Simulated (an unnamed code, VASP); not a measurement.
# One calculation of ZnSe, two programs

The input POSCAR:

```
ZnSe
1.0
    4.1077020000      0.0000000000      0.0000000000
    0.0000000000      4.1077020000      0.0000000000
    0.0000000000      0.0000000000      6.0703500000
Se Zn
2 2
Direct
    0.5000000000      0.0000000000      0.7537200000
    0.0000000000      0.5000000000      0.2462800000
    0.5000000000      0.5000000000      0.0000000000
    0.0000000000      0.0000000000      0.0000000000
```

File INCAR.step1:

```
SYSTEM = ZnSe
PREC = Accurate
ENCUT = 520
EDIFF = 1E-5
ISMEAR = -1
SIGMA = 0.05
LREAL = .False.
LASPH = .True.
NELM = 100
ALGO = Normal
ISIF = 2
LWAVE = .True.
LCHARG = .False.
NBANDS = 26
GGA = PE
```

File INCAR.step2:

```
SYSTEM = ZnSe
PREC = Accurate
ENCUT = 520
EDIFF = 1E-7
ISMEAR = -1
SIGMA = 0.05
LREAL = .False.
LASPH = .True.
NELM = 100
ALGO = Normal
ISIF = 2
LWAVE = .False.
LCHARG = .False.
GGA = PE
LHFCALC = .True.
AEXX = 0.5
HFSCREEN = 0.2
PRECFOCK = Normal
NBANDS = 26
ISTART = 1
```

File KPOINTS:

```
regular mesh
0
Gamma
  4 4 3
  0 0 0
```

Contents of input.yaml:

```yaml
crystal:
  lattice:
    - [4.107702, 0.0, 0.0]
    - [0.0, 4.107702, 0.0]
    - [0.0, 0.0, 6.07035]
  atoms:
    - { symbol: Se, position: [0.5, 0.0, 0.75372] }
    - { symbol: Se, position: [0.0, 0.5, 0.24628] }
    - { symbol: Zn, position: [0.5, 0.5, 0.0] }
    - { symbol: Zn, position: [0.0, 0.0, 0.0] }
hamiltonian:
  xc: { exchange: pbe, correlation: pbe, exx: { coeff: 0.5, omega: 0.2 } }
  pseudopotentials: { kind: paw }
kpoints:
  mp_grid: { grid: [4, 4, 3] }
scf:
  occupations: { method: fermi_dirac, width: 0.05 }
output:
  forces: true
  stress: true
  eigenvalues: true
```

Alike in both runs: task single point; functional PBE-based screened hybrid with a share of 0.5 of exact exchange and HFSCREEN = 0.2; k mesh 4 × 4 × 3; occupations fermi-dirac, width 0.05 eV; no spin polarisation.

```csv
,VASP,unnamed code
version,VASP 6.6.1,unnamed code
potentials or method,"VASP PAW PBE potentials, release 64 (Se, Zn)",unnamed-code PAW
plane-wave cutoff (eV),520,420
valence electrons in the cell,36,56
```

The unnamed code gave:

| Item | Value |
| --- | --- |
| gap on the k mesh at the Fermi level (eV) | 4.01 |
| least direct gap on the mesh (eV) | 4.01 |
| pressure (GPa) | -1.8 |
| traceless stress, the component that is largest in VASP (GPa) | -1.24 |
| rms of the force components (eV/Å) | 0.267 |

**Question.** Estimate VASP's values.

**Answer.** gap on the k mesh at the Fermi level (eV): 4.01; least direct gap on the mesh (eV): 4.01; pressure (GPa): -2.0; traceless stress, the component that is largest in VASP (GPa): -1.22; rms of the force components (eV/Å): 0.279.

VASP's potentials were made for PBE, not for PBE-based screened hybrid. Atom by atom the forces differ by 0.012 eV/Å (rms over components). VASP's potentials hold 36 valence electrons a cell and the unnamed code's 56, so a difference there can come from the potentials and not from the codes.

Noted on the unnamed code's run: odd divisions of the mesh miss points on the zone boundary, where band edges often lie, so the gap on the mesh can be too wide.

Cost of the runs:

- unnamed code: 43 s of wall time on 2 threads of an AMD EPYC 7R13 (Zen 3), started by `dft run input.yaml --threads 2 --pin off --max-ram 5632MiB --backend cpu --events-out ev --progress --plain --runs-dir out`.

Each run was timed once on a shared host, so it is rough. A run may also have computed things that aren't shown. The unnamed code was a development build. These times show the scale of the cost.
